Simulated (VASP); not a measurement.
Wanted: the native input for a VASP 6.6.1 run.

```yaml
Task: single point
Functional: PBE
Dispersion: D3(BJ)
Potentials_or_basis: VASP PAW PBE potentials, release 64 (O, H)
Cutoff: 520 eV
k_mesh: 3 × 3 × 1
Occupations: gaussian, width 0.1 eV
Spin: no spin polarisation
Dipole_correction: yes
Further_INCAR_settings: ALGO = Normal; EDIFF = 1e-06; NBANDS = 17; NELMDL = -8
```

The structure of O2H4 lies in POSCAR:

```
H2O
1.0
    7.0141808633      0.0000000000      0.0000000000
    0.0000000000      7.0141808633      0.0000000000
    0.0000000000      0.0000000000     23.6721748529
O H
2 4
Direct
    0.4592552296      0.0018197816      0.6915784621
    0.7516833480      0.2608889312      0.6771709508
    0.3293561640      0.0488222709      0.6954593687
    0.4586341418     -0.0619915462      0.6546815379
    0.7008689130      0.3900016106      0.6763883590
    0.6405389736      0.1780567470      0.6858533468
```

The input as run:

INCAR

```
SYSTEM = H2O
PREC = Accurate
ENCUT = 520
EDIFF = 1E-6
ISMEAR = 0
SIGMA = 0.1
LREAL = .FALSE.
LASPH = .TRUE.
NELM = 120
ALGO = Normal
ISIF = 2
LWAVE = .FALSE.
LCHARG = .TRUE.
LDIPOL = .TRUE.
IDIPOL = 3
DIPOL = 0.5 0.5 0.680
GGA = PE
IVDW = 12
LELF = .TRUE.
LVHAR = .TRUE.
LVACPOTAV = .TRUE.
NBANDS = 17
GGA_COMPAT = .FALSE.
NELMDL = -8
```

KPOINTS

```
Automatic mesh
0
G
  3 3 1
  0 0 0
```

Potentials or basis: VASP PAW PBE potentials, release 64 (O, H).

The run is started by

```sh
$ cat potpaw_PBE.64/O/POTCAR potpaw_PBE.64/H/POTCAR > POTCAR
$ mpirun -np 1 vasp_std > vasp.out
```

It gave:

```
Largest force                   : 0.574 eV/Å
Gap between the frontier levels : 4.75 eV
Dispersion energy per atom      : -0.007 eV
```

Run time: 6.9 min on 1 thread of Intel Xeon 8481C, with other jobs on the host, peak memory 0.89 GiB.
